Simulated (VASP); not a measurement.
# WS2 (P6_3/mmc) in VASP: further runs

The runs below take WS2 through single point, relaxation of shape and atoms at fixed volume, with PBE+D3(BJ).

All numbers are computed with VASP 6.6.1; they aren't measurements. Logs are shortened: lines on timing, memory, paths and dates and some standing lists are left out, and cuts for length are marked.

## (1) The cell of the first run

It takes space group P6_3/mmc (No. 194, hexagonal). Conventional cell: a = 3.154 Å, b = 3.154 Å, c = 12.143 Å, α = 90.00°, β = 90.00°, γ = 120.00°. W (site symmetry -6m2) has 6 S at 2.41 Å and 6 W at 3.15 Å within 3.2 Å. S (site symmetry 3m) has 3 W at 2.41 Å and 7 S at 3.15 Å within 3.2 Å.

## (2) Single point, PBE+D3(BJ)

INCAR

```
SYSTEM = WS2
ALGO = Normal
EDIFF = 1E-6
ENCUT = 520
GGA = PE
ISIF = 2
ISMEAR = 0
IVDW = 12
LASPH = .TRUE.
LCHARG = .FALSE.
LREAL = .FALSE.
LWAVE = .FALSE.
NBANDS = 35
NELM = 100
PREC = Accurate
SIGMA = 0.02
```

KPOINTS

```
k-points
0
G
  12 12 4
  0 0 0
```

POSCAR

```
WS2
1.0
    3.1537892826      0.0000000000      0.0000000000
   -1.5768946413      2.7312616369      0.0000000000
    0.0000000000      0.0000000000     12.1432908274
W S
2 4
Direct
    0.3333333333      0.6666666667      0.2500000000
    0.6666666667      0.3333333333      0.7500000000
    0.3333333333      0.6666666667      0.6203061752
    0.6666666667      0.3333333333      0.1203061752
    0.3333333333      0.6666666667      0.8796938248
    0.6666666667      0.3333333333      0.3796938248
```

Potentials or basis: VASP PAW PBE potentials, release 64 (W_sv, S).

Launch:

```sh
$ cat potpaw_PBE.64/W_sv/POTCAR potpaw_PBE.64/S/POTCAR > POTCAR
$ mpirun -np 1 vasp_std > vasp.out
```

OUTCAR:

```text
SYSTEM = WS2
   EDIFF = 1E-6
   ENCUT = 520
   GGA = PE
   ISIF = 2
   ISMEAR = 0
   IVDW = 12
   LASPH = .TRUE.
   LREAL = .FALSE.
   NELM = 100
   PREC = Accurate
 IVDW          = 12

 ion  position               nearest neighbor table
   1  0.333  0.667  0.250-   4 2.41   6 2.41   4 2.41   6 2.41   4 2.41   6 2.41
   2  0.667  0.333  0.750-   3 2.41   5 2.41   3 2.41   5 2.41   3 2.41   5 2.41
   3  0.333  0.667  0.620-   2 2.41   2 2.41   2 2.41
   4  0.667  0.333  0.120-   1 2.41   1 2.41   1 2.41
   5  0.333  0.667  0.880-   2 2.41   2 2.41   2 2.41
   6  0.667  0.333  0.380-   1 2.41   1 2.41   1 2.41

  LATTYP: Found a hexagonal cell.
 ALAT       =     3.1537892826
 C/A-ratio  =     3.8503811572

  Lattice vectors:

 A1 = (   3.1537892826,   0.0000000000,   0.0000000000)
 A2 = (  -1.5768946413,   2.7312616369,   0.0000000000)
 A3 = (   0.0000000000,   0.0000000000,  12.1432908274)

Analysis of symmetry for initial positions (statically):
=====================================================================
 Subroutine PRICEL returns:
 Original cell was already a primitive cell.

 Routine SETGRP: Setting up the symmetry group for a
 hexagonal supercell.

 Subroutine GETGRP returns: Found 24 space group operations
 (whereof 12 operations were pure point group operations)
 out of a pool of 24 trial point group operations.

The static configuration has the point symmetry D_3d.
 The point group associated with its full space group is D_6h.

Analysis of symmetry for dynamics (positions and initial velocities):
=====================================================================
 Subroutine PRICEL returns:
 Original cell was already a primitive cell.

 Routine SETGRP: Setting up the symmetry group for a
 hexagonal supercell.

 Subroutine GETGRP returns: Found 24 space group operations
 (whereof 12 operations were pure point group operations)
 out of a pool of 24 trial point group operations.

The dynamic configuration has the point symmetry D_3d.
 The point group associated with its full space group is D_6h.

 Subroutine INISYM returns: Found 24 space group operations
 (whereof 12 operations are pure point group operations),
 and found     1 'primitive' translations

----------------------------------------------------------------------------------------

[... 101 lines left out ...]
   LREAL  =      F    real-space projection
   EDIFFG = 0.1E-04   stopping-criterion for IOM
   NSW    =      0    number of steps for IOM
   IBRION =     -1    ionic relax: 0-MD 1-quasi-New 2-CG
   NFREE  =      0    steps in history (QN), initial steepest desc. (CG)
   ISIF   =      2    stress and relaxation
   ISYM   =      2    0-nonsym 1-usesym 2-fastsym
   POTIM  = 0.5000    time-step for ionic-motion
   TEBEG  =    0.0;   TEEND  =   0.0 temperature during run
   PSTRESS=    0.0 pullay stress
   NELECT =      52.0000    total number of electrons
   NUPDOWN=      -1.0000    fix difference up-down
   EMIN   =  10.00;   EMAX   =-10.00  energy-range for DOS
   EFERMI =   0.00;   METHOD = LEGACY
   ISMEAR =     0;   SIGMA  =   0.02  broadening in eV -4-tet -1-fermi 0-gaus
   EFERMI_NEDOS =   21; number of points for ismear=-14 and -15
   IALGO  =     38    algorithm
   IMIX   =      4    mixing-type and parameters
     AMIX     =   0.40;   BMIX     =  1.00
     AMIX_MAG =   1.60;   BMIX_MAG =  1.00
  volume/ion in A,a.u.               =      17.43       117.65
  Fermi-wavevector in a.u.,A,eV,Ry     =   1.296876  2.450740 22.883470  1.681888
  Thomas-Fermi vector in A             =   2.428304
   LORBIT       =      0    0 simple, 1 ext, 2 COOP (PROOUT), +10 PAW based schemes
   GGA     = PE    functional components
   LHFCALC =     F    Hartree Fock is set to
   AEXX    =    0.0000 exact exchange contribution
   IVDW    =    12    specifies the selected vdW correction
   LEPSILON=     F    determine dielectric tensor
   LRPA    =     F    only Hartree local field effects (RPA)
 non-spin polarized calculation
 Gauss-broadening in eV      SIGMA  =   0.02
  energy-cutoff  :      520.00
  volume of cell :      104.60
 maximum number of plane-waves:      2841
 NGX is ok and might be reduce to    24
   NGX = 11   NGY = 11   NGZ = 45

 number of electron      51.9999999 magnetization

 Free energy of the ion-electron system (eV)
  ---------------------------------------------------
  ext. energy  EPLUGINS =         0.00000000
  ---------------------------------------------------
  free energy    TOTEN  =       -47.18925227 eV

  energy without entropy =      -47.18925227  energy(sigma->0) =      -47.18925227

 E-fermi :   7.9225     XC(G=0): -11.0782

 val. band max:        7.7288843870   @ k =   0.0000   0.0000   0.0000
 cond. band min:       8.6365120260   @ k =   0.1667   0.1667   0.0000
 fundamental gap:      0.9076276390
 Fermi energy:         7.9225238488

 k-point     1 :       0.0000    0.0000    0.0000
  band No.  band energies     occupation
      1     -66.9189      2.00000
      2     -66.9188      2.00000
      3     -31.1765      2.00000
      4     -31.1765      2.00000
      5     -30.9981      2.00000
      6     -30.9981      2.00000
[... 901 lines left out ...]
     34      11.7299      0.00000
     35      13.4720      0.00000

 [... further k-points ...]

------------------------ aborting loop because EDIFF is reached ----------------------------------------

 Edisp (eV)   -2.61071

 E8    (eV) :    -1.0971

  FORCE on cell =-STRESS in cart. coord.  units (eV):
  Direction    XX          YY          ZZ          XY          YZ          ZX
  --------------------------------------------------------------------------------------
  -------------------------------------------------------------------------------------
  Total      -0.00799    -0.00799    -0.03893     0.00000     0.00000     0.00000
  in kB      -0.12235    -0.12235    -0.59624     0.00000     0.00000     0.00000
  external pressure =       -0.28 kB  Pullay stress =        0.00 kB

 VOLUME and BASIS-vectors are now :
 -----------------------------------------------------------------------------
  energy-cutoff  :      520.00
  volume of cell :      104.60
      direct lattice vectors                 reciprocal lattice vectors
     3.153789283  0.000000000  0.000000000     0.317078888  0.183065582  0.000000000
    -1.576894641  2.731261637  0.000000000     0.000000000  0.366131163  0.000000000
     0.000000000  0.000000000 12.143290827     0.000000000  0.000000000  0.082350000

 POSITION                                       TOTAL-FORCE (eV/Angst)
 -----------------------------------------------------------------------------------
     -0.00000      1.82084      3.03582        -0.000000      0.000000      0.000000
      1.57689      0.91042      9.10747         0.000000     -0.000000      0.000000
     -0.00000      1.82084      7.53256         0.000000     -0.000000     -0.001130
      1.57689      0.91042      1.46091        -0.000000      0.000000     -0.001130
     -0.00000      1.82084     10.68238         0.000000     -0.000000      0.001130
      1.57689      0.91042      4.61073        -0.000000      0.000000      0.001130
 -----------------------------------------------------------------------------------
    total drift:                               -0.000000      0.000000     -0.000000

  FREE ENERGIE OF THE ION-ELECTRON SYSTEM (eV)
  ---------------------------------------------------
  free  energy   TOTEN  =       -49.7999591461 eV

  energy  without entropy=      -49.7999591461  energy(sigma->0) =      -49.79995915
```

OSZICAR:

```text
N       E                     dE             d eps       ncg     rms          rms(c)
DAV:   1     0.510541489709E+03    0.51054E+03   -0.28413E+04  4358   0.149E+03
DAV:   2    -0.166330750586E+02   -0.52717E+03   -0.50926E+03  4590   0.411E+02
DAV:   3    -0.490493396543E+02   -0.32416E+02   -0.31846E+02  4940   0.969E+01
DAV:   4    -0.498532736628E+02   -0.80393E+00   -0.79977E+00  4864   0.157E+01
DAV:   5    -0.498690557967E+02   -0.15782E-01   -0.15771E-01  4820   0.235E+00    0.383E+01
DAV:   6    -0.475560768986E+02    0.23130E+01   -0.81384E+00  4530   0.192E+01    0.165E+01
DAV:   7    -0.473368972698E+02    0.21918E+00   -0.26870E+00  4309   0.851E+00    0.674E+00
DAV:   8    -0.471894773358E+02    0.14742E+00   -0.40862E-01  4498   0.443E+00    0.224E+00
DAV:   9    -0.471923509268E+02   -0.28736E-02   -0.53482E-02  4810   0.119E+00    0.121E+00
DAV:  10    -0.471898144796E+02    0.25364E-02   -0.27724E-02  4708   0.107E+00    0.419E-01
DAV:  11    -0.471892666656E+02    0.54781E-03   -0.48217E-03  4392   0.429E-01    0.196E-01
DAV:  12    -0.471892359870E+02    0.30679E-04   -0.19255E-04  4529   0.810E-02    0.880E-02
DAV:  13    -0.471892511015E+02   -0.15114E-04   -0.37543E-05  4426   0.359E-02    0.547E-02
DAV:  14    -0.471892533637E+02   -0.22623E-05   -0.24870E-05  4714   0.288E-02    0.375E-02
DAV:  15    -0.471892522196E+02    0.11442E-05   -0.39457E-06  4119   0.138E-02    0.200E-02
DAV:  16    -0.471892522750E+02   -0.55421E-07   -0.11755E-06  2370   0.486E-03
   1 F= -.49799959E+02 E0= -.49799959E+02  d E =-.381071E-45
```

Wall time 4.3 min (1 thread of Intel Xeon 8259CL, shared host); peak memory 0.33 GiB.

Results:

```yaml
Free_energy: -49.8000 eV
Pressure: 0.0 GPa
Band_gap_on_the_k_mesh: 0.91 eV (least direct gap 1.84 eV)
Dispersion_energy_per_atom: -0.435 eV
```

Caveat: spin-orbit coupling is left out, which moves the levels of the heavy elements. A k mesh can miss the band edges.

## (3) Relaxation of shape and atoms at fixed volume, PBE+D3(BJ) (16.91 Å³/atom)

This run uses another cell than the first one, of 16.91 Å³/atom.

INCAR

```
ALGO = Normal ; EDIFF = 1E-6
EDIFFG = -0.01 ; ENCUT = 600
GGA = PE ; IBRION = 2
ISIF = 4 ; ISMEAR = 0
IVDW = 12 ; LASPH = True
LCHARG = False ; LREAL = False
LWAVE = False ; NELM = 80
NSW = 50 ; PREC = Accurate
SIGMA = 0.02
```

KPOINTS

```
k-points
0
Gamma
  12 12 4
```

POSCAR

```
WS2
1.0
    3.1219306521      0.0000000000      0.0000000000
   -1.5609653261      2.7036712536      0.0000000000
    0.0000000000      0.0000000000     12.0206223983
W S
2 4
Direct
    0.3333333333      0.6666666667      0.2500000000
    0.6666666667      0.3333333333      0.7500000000
    0.3333333333      0.6666666667      0.6203061686
    0.6666666667      0.3333333333      0.1203061686
    0.3333333333      0.6666666667      0.8796938314
    0.6666666667      0.3333333333      0.3796938314
```

Potentials or basis: VASP PAW PBE potentials, release 64 (W_sv, S).

Launch:

```sh
$ cat potpaw_PBE.64/W_sv/POTCAR potpaw_PBE.64/S/POTCAR > POTCAR
$ mpirun -np 1 vasp_std > vasp.out
```

Run time: 5.8 min. Hardware: 1 thread of Intel Xeon 6975P-C (Granite Rapids), shared host; peak memory 0.38 GiB.

The run converged. Its results:

```yaml
Free_energy: -49.7845 eV
Energy_gained_by_relaxing: 6.0 meV/atom
Ionic_steps: 5
Pressure_after_relaxing: 1.8 GPa
Largest_force_after_relaxing: 0.006 eV/Å
Band_gap_on_the_k_mesh: 0.78 eV (least direct gap 1.87 eV)
Dispersion_energy_per_atom: -0.450 eV
```

Forces in eV/Å, atoms in the order of the input:
```
W    0.000  0.000  0.000
W    0.000  0.000  0.000
S    0.000  0.000 -0.006
S    0.000  0.000 -0.006
S    0.000  0.000  0.006
S    0.000  0.000  0.006
```

Stress tensor (GPa, compression positive):
```
1.77 0.00 0.00
0.00 1.77 0.00
0.00 0.00 1.88
```

Step by step:
```csv
step,energy change (eV),largest force (eV/Å),pressure (GPa),volume (Å³)
1,0.0000,0.5548,5.53,101.46
2,-0.0246,0.0613,2.43,101.46
3,-0.0254,0.0261,2.85,101.46
4,-0.0349,0.0137,2.17,101.46
5,-0.0361,0.0055,1.81,101.46
```

Final structure:
```xyz
6
Lattice="3.1396 0.0000 0.0000 -1.5698 2.7190 0.0000 0.0000 0.0000 11.8856" Properties=species:S:1:pos:R:3 pbc="T T T"
W     0.0000    1.8127    2.9714
W     1.5698    0.9063    8.9142
S     0.0000    1.8127    7.3385
S     1.5698    0.9063    1.3957
S     0.0000    1.8127   10.4899
S     1.5698    0.9063    4.5471
```

Levels at points of the mesh, in eV from the valence-band top:
```
           k point  band 23  band 24  band 25  band 26  band 27  band 28  band 29  band 30
(0.00, 0.00, 0.00)    -2.25    -1.42    -1.31     0.00     2.19     2.19     2.22     2.22
(0.50, 0.00, 0.00)    -2.13    -1.91    -1.80    -1.63     2.27     2.34     2.48     2.89
(0.00, 0.00, 0.50)    -2.30    -2.30    -0.30    -0.30     2.19     2.19     2.19     2.19
(0.50, 0.00, 0.50)    -1.96    -1.96    -1.74    -1.74     2.30     2.30     2.73     2.73
```

Caveat: spin-orbit coupling is left out, which moves the levels of the heavy elements.
